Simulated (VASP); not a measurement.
# W3C in VASP: relaxation of the atoms with LDA

Aim: the relaxation of the atoms of W3C with LDA.

Program: VASP 6.6.1. These are calculated values, not measurements. Logs are shortened: lines on timing, memory, paths and dates and some standing lists are left out, and cuts for length are marked.

### 1 The cell of the first run

The cell holds a slab with vacuum, 4 atoms: a = 2.809 Å, b = 2.809 Å, c = 19.357 Å, α = 90.00°, β = 90.00°, γ = 90.00°.

### 2 Relaxation of the atoms, LDA

INCAR reads:

```
PREC = Accurate
ENCUT = 520
EDIFF = 1E-6
ISMEAR = 0
SIGMA = 0.1
LREAL = False
LASPH = True
NELM = 100
ALGO = Fast
ISIF = 2
LWAVE = False
LCHARG = False
LDIPOL = True
IDIPOL = 3
DIPOL = 0.5 0.5 0.352
IBRION = 2
NSW = 36
EDIFFG = -0.025
```

KPOINTS reads:

```
regular mesh
0
Gamma
  9 9 1
```

POSCAR reads:

```
W3C
1.0
    2.8093052381      0.0000000000      0.0000000000
    0.0000000000      2.8093052381      0.0000000000
    0.0000000000      0.0000000000     19.3572602846
W C
3 1
Selective dynamics
Direct
    0.5000000000      0.5000000000      0.2066408129  F F F
    0.0000000000      0.0000000000      0.3062710168  F F F
    0.5000000000      0.5000000000      0.4059076630  F F F
    0.6666666667      0.8333333333      0.4906303963  F F T
```

Potentials or basis: VASP PAW LDA potentials, release 64 (W_sv, C).

Run with:

```sh
> cat potpaw_LDA.64/W_sv/POTCAR potpaw_LDA.64/C/POTCAR > POTCAR
> mpirun -np 1 vasp_std > vasp.out
```

OUTCAR:

```text
PREC = Accurate
   ENCUT = 520
   EDIFF = 1E-6
   ISMEAR = 0
   LREAL = False
   LASPH = True
   NELM = 100
   ISIF = 2
   IBRION = 2
   NSW = 36
   EDIFFG = -0.025

 ion  position               nearest neighbor table
   1  0.500  0.500  0.207-   2 2.77   2 2.77   2 2.77   2 2.77
   2  0.000  0.000  0.306-   1 2.77   1 2.77   1 2.77   1 2.77   3 2.77   3 2.77   3 2.77   3 2.77

   3  0.500  0.500  0.406-   4 1.95   4 2.53   2 2.77   2 2.77   2 2.77   2 2.77
   4  0.667  0.833  0.491-   3 1.95   3 2.53

  LATTYP: Found a simple tetragonal cell.
 ALAT       =     2.8093052381
 C/A-ratio  =     6.8904083551

  Lattice vectors:

 A1 = (   2.8093052381,   0.0000000000,   0.0000000000)
 A2 = (   0.0000000000,   2.8093052381,   0.0000000000)
 A3 = (   0.0000000000,   0.0000000000,  19.3572602846)

Analysis of symmetry for initial positions (statically):
=====================================================================
 Subroutine PRICEL returns:
 Original cell was already a primitive cell.

 Routine SETGRP: Setting up the symmetry group for a
 simple tetragonal supercell.

 Subroutine GETGRP returns: Found  1 space group operations
 (whereof  1 operations were pure point group operations)
 out of a pool of 16 trial point group operations.

The static configuration has the point symmetry C_1 .

Analysis of symmetry for dynamics (positions and initial velocities):
=====================================================================
 Subroutine PRICEL returns:
 Original cell was already a primitive cell.

 Routine SETGRP: Setting up the symmetry group for a
 simple tetragonal supercell.

 Subroutine GETGRP returns: Found  1 space group operations
 (whereof  1 operations were pure point group operations)
 out of a pool of 16 trial point group operations.

The dynamic configuration has the point symmetry C_1 .

Analysis of constrained symmetry for selective dynamics:
=====================================================================
 Subroutine PRICEL returns:
 Original cell was already a primitive cell.

 Routine SETGRP: Setting up the symmetry group for a
 simple tetragonal supercell.

 Subroutine GETGRP returns: Found  1 space group operations
 (whereof  1 operations were pure point group operations)
 out of a pool of 16 trial point group operations.

The constrained configuration has the point symmetry C_1 .

 Subroutine INISYM returns: Found  1 space group operations
 (whereof  1 operations are pure point group operations),
 and found     1 'primitive' translations

----------------------------------------------------------------------------------------

                                     Primitive cell

  volume of cell :     152.7713

  direct lattice vectors                    reciprocal lattice vectors
     2.809305238  0.000000000  0.000000000     0.355959896  0.000000000  0.000000000
     0.000000000  2.809305238  0.000000000     0.000000000  0.355959896  0.000000000
     0.000000000  0.000000000 19.357260285     0.000000000  0.000000000  0.051660203

  length of vectors
     2.809305238  2.809305238 19.357260285     0.355959896  0.355959896  0.051660203

  position of ions in fractional coordinates (direct lattice)
     0.500000000  0.500000000  0.206640813
     0.000000000  0.000000000  0.306271017
     0.500000000  0.500000000  0.405907663
     0.666666667  0.833333333  0.490630396

  ion indices of the primitive-cell ions
   primitive index   ion index
                 1           1
                 2           2
                 3           3
                 4           4

----------------------------------------------------------------------------------------

 KPOINTS: regular mesh

Automatic generation of k-mesh.
 Grid dimensions read from file:
 generate k-points for:    9    9    1

 Generating k-lattice:

  Cartesian coordinates                     Fractional coordinates (reciprocal lattice)
     0.039551100  0.000000000  0.000000000     0.111111111  0.000000000  0.000000000
     0.000000000  0.039551100  0.000000000     0.000000000  0.111111111  0.000000000
     0.000000000  0.000000000  0.051660203     0.000000000  0.000000000  1.000000000

  Length of vectors
     0.039551100  0.039551100  0.051660203

  Shift w.r.t. Gamma in fractional coordinates (k-lattice)
     0.000000000  0.000000000  0.000000000

 Subroutine IBZKPT returns following result:
 ===========================================

 Found     41 irreducible k-points:

 Following reciprocal coordinates:
            Coordinates               Weight
  0.000000  0.000000  0.000000      1.000000
  0.111111  0.000000  0.000000      2.000000
  0.000000  0.111111  0.000000      2.000000
  0.222222  0.000000  0.000000      2.000000
  0.000000  0.222222  0.000000      2.000000
  0.333333  0.000000  0.000000      2.000000
[... 16 lines left out ...]
  0.111111  0.444444  0.000000      2.000000
  0.222222  0.222222  0.000000      2.000000
 [... further k-points ...]
   k-points           NKPTS =     41   k-points in BZ     NKDIM =     41   number of bands    NBANDS=     27
   number of dos      NEDOS =    301   number of ions     NIONS =      4
   total plane-waves  NPLWV =  82944
   dimension x,y,z NGX =    24 NGY =   24 NGZ =  144
   dimension x,y,z NGXF=    48 NGYF=   48 NGZF=  288
   ions per type =               3   1
   NGX,Y,Z   is equivalent  to a cutoff of  14.20, 14.20, 12.37 a.u.
   NGXF,Y,Z  is equivalent  to a cutoff of  28.40, 28.40, 24.73 a.u.
 SYSTEM =  unknown system
   PREC   = accura    normal or accurate (medium, high low for compatibility)
   ISTART =      0    job   : 0-new  1-cont  2-samecut
   ICHARG =      2    charge: 1-file 2-atom 10-const
   ISPIN  =      1    spin polarized calculation?
   LNONCOLLINEAR =      F non collinear calculations
   LSORBIT =      F    spin-orbit coupling
   LASPH  =      T    aspherical Exc in radial PAW
   ENCUT  =  520.0 eV  38.22 Ry    6.18 a.u.   5.22  5.22 35.99*2*pi/ulx,y,z
   NELM   =    100;   NELMIN=  2; NELMDL= -5     # of ELM steps
   EDIFF  = 0.1E-05   stopping-criterion for ELM
   LREAL  =      F    real-space projection
   EDIFFG = -.3E-01   stopping-criterion for IOM
   NSW    =     36    number of steps for IOM
   IBRION =      2    ionic relax: 0-MD 1-quasi-New 2-CG
   NFREE  =      1    steps in history (QN), initial steepest desc. (CG)
   ISIF   =      2    stress and relaxation
   ISYM   =      2    0-nonsym 1-usesym 2-fastsym
   POTIM  = 0.5000    time-step for ionic-motion
   TEBEG  =    0.0;   TEEND  =   0.0 temperature during run
   PSTRESS=    0.0 pullay stress
   NELECT =      46.0000    total number of electrons
   NUPDOWN=      -1.0000    fix difference up-down
   EMIN   =  10.00;   EMAX   =-10.00  energy-range for DOS
   EFERMI =   0.00;   METHOD = LEGACY
   ISMEAR =     0;   SIGMA  =   0.10  broadening in eV -4-tet -1-fermi 0-gaus
   EFERMI_NEDOS =   21; number of points for ismear=-14 and -15
   IALGO  =     68    algorithm
   IMIX   =      4    mixing-type and parameters
     AMIX     =   0.40;   BMIX     =  1.00
     AMIX_MAG =   1.60;   BMIX_MAG =  1.00
  volume/ion in A,a.u.               =      38.19       257.74
  Fermi-wavevector in a.u.,A,eV,Ry     =   1.097270  2.073540 16.381436  1.204002
  Thomas-Fermi vector in A             =   2.233627
   LORBIT       =      0    0 simple, 1 ext, 2 COOP (PROOUT), +10 PAW based schemes
   GGA     = CA    functional components
   LHFCALC =     F    Hartree Fock is set to
   AEXX    =    0.0000 exact exchange contribution
   IVDW    =     0    specifies the selected vdW correction
   LEPSILON=     F    determine dielectric tensor
   LRPA    =     F    only Hartree local field effects (RPA)
 conjugate gradient relaxation of ions
 non-spin polarized calculation
 RMM-DIIS sequential band-by-band and
 Gauss-broadening in eV      SIGMA  =   0.10
  energy-cutoff  :      520.00
  volume of cell :      152.77
 maximum number of plane-waves:      4159
 NGX is ok and might be reduce to    24

 dipolmoment           0.000000      0.000000     -0.342406 electrons x Angstroem

--------------------------------------- Ionic step        1  -------------------------------------------

 number of electron      46.0000006 magnetization

 Free energy of the ion-electron system (eV)
  ---------------------------------------------------
  ext. energy  EPLUGINS =         0.00000000
  ---------------------------------------------------
  free energy    TOTEN  =       -44.76393775 eV

  energy without entropy =      -44.73771239  energy(sigma->0) =      -44.75082507

------------------------ aborting loop because EDIFF is reached ----------------------------------------

  FORCE on cell =-STRESS in cart. coord.  units (eV):
  Direction    XX          YY          ZZ          XY          YZ          ZX
  --------------------------------------------------------------------------------------
  -------------------------------------------------------------------------------------
  Total       -3.3766733     -4.6845568     -2.3693712      0.4956298     -0.5750210      0.2009959
  in kB      -35.4126057    -49.1289344    -24.8486014      5.1978801     -6.0304894      2.1079293
  external PRESSURE =     -36.4633805 kB  Pullay stress =       0.0000000 kB
[... 61 lines left out ...]
  energy  without entropy=      -44.9266861460  energy(sigma->0) =      -44.93973252

--------------------------------------- Ionic step        3  -------------------------------------------

 number of electron      46.0000006 magnetization

 dipolmoment           0.000000      0.000000      0.086576 electrons x Angstroem

 Free energy of the ion-electron system (eV)
  ---------------------------------------------------
  ext. energy  EPLUGINS =         0.00000000
  ---------------------------------------------------
  free energy    TOTEN  =       -44.97575463 eV

  energy without entropy =      -44.94999399  energy(sigma->0) =      -44.96287431

 E-fermi :  -0.0328     XC(G=0):  -5.9649

 val. band max:       -0.0463624120   @ k =   0.1111   0.1111   0.0000
 cond. band min:      -0.0250880713   @ k =  -0.2222   0.2222   0.0000
 fundamental gap:      0.0212743407
 Fermi energy:        -0.0327924773

 k-point     1 :       0.0000    0.0000    0.0000
  band No.  band energies     occupation
      1     -73.3320      2.00000
      2     -73.0704      2.00000
      3     -72.8750      2.00000
      4     -38.2156      2.00000
      5     -37.7519      2.00000
      6     -37.5064      2.00000
[... 709 lines left out ...]
     26       1.1681      0.00000
     27       1.4750      0.00000

 [... further k-points ...]

------------------------ aborting loop because EDIFF is reached ----------------------------------------

 vacuum level on the upper side and lower side of the slab       (xc-potential included)         0.754        -1.165

  FORCE on cell =-STRESS in cart. coord.  units (eV):
  Direction    XX          YY          ZZ          XY          YZ          ZX
  --------------------------------------------------------------------------------------
  -------------------------------------------------------------------------------------
  Total       -1.8543597     -2.5990764      1.9560181      1.2865217      1.4158354      0.8882562
  in kB      -19.4474566    -27.2576165     20.5135916     13.4922992     14.8484662      9.3155195
  external PRESSURE =      -8.7304939 kB  Pullay stress =       0.0000000 kB

 VOLUME and BASIS-vectors are now :
 -----------------------------------------------------------------------------
  energy-cutoff  :      520.00
  volume of cell :      152.77
      direct lattice vectors                 reciprocal lattice vectors
     2.809305238  0.000000000  0.000000000     0.355959896  0.000000000  0.000000000
     0.000000000  2.809305238  0.000000000     0.000000000  0.355959896  0.000000000
     0.000000000  0.000000000 19.357260285     0.000000000  0.000000000  0.051660203
[... 10 lines left out ...]
  FREE ENERGIE OF THE ION-ELECTRON SYSTEM (eV)
  ---------------------------------------------------
  free  energy   TOTEN  =       -44.9757546296 eV

  energy  without entropy=      -44.9499939917  energy(sigma->0) =      -44.96287431

 reached required accuracy - stopping structural energy minimisation

 vacuum level on the upper side and lower side of the slab         6.577         4.589
```

Wall time 14 min (1 thread of Oxide Virtual Turin-like, shared host); peak memory 0.28 GiB.

What came out:

```yaml
Free_energy: -44.9758 eV
Energy_gained_by_relaxing: 53.0 meV/atom
Ionic_steps: 3
Band_gap_on_the_k_mesh: zero (bands 23 and 24 overlap by 1.14 eV)
```

The path:
```csv
step,energy change (eV),largest force on free atoms (eV/Å),pressure (GPa)
1,0.0000,2.3393,-3.65
2,-0.1888,0.8902,-1.86
3,-0.2118,0.0229,-0.87
```

Final structure:
```yaml
crystal:
  lattice:
    - [2.80931, 0.00000, 0.00000]
    - [0.00000, 2.80931, 0.00000]
    - [0.00000, 0.00000, 19.35726]
  atoms:
    - { symbol: W, position: [0.50000, 0.50000, 0.20664] }
    - { symbol: W, position: [0.00000, 0.00000, 0.30627] }
    - { symbol: W, position: [0.50000, 0.50000, 0.40591] }
    - { symbol: C, position: [0.66667, 0.83333, 0.48215] }
```

Levels at points of the mesh, in eV from the Fermi level:
```csv
k point,band 21,band 22,band 23,band 24,band 25,band 26
"(0.00, 0.00, 0.00)",-0.86,-0.21,0.31,0.77,1.60,1.76
```

Caveat: spin-orbit coupling is left out, which moves the levels of the heavy elements.

The gap in the log of VASP goes by the Fermi energy; the results here count the filled bands.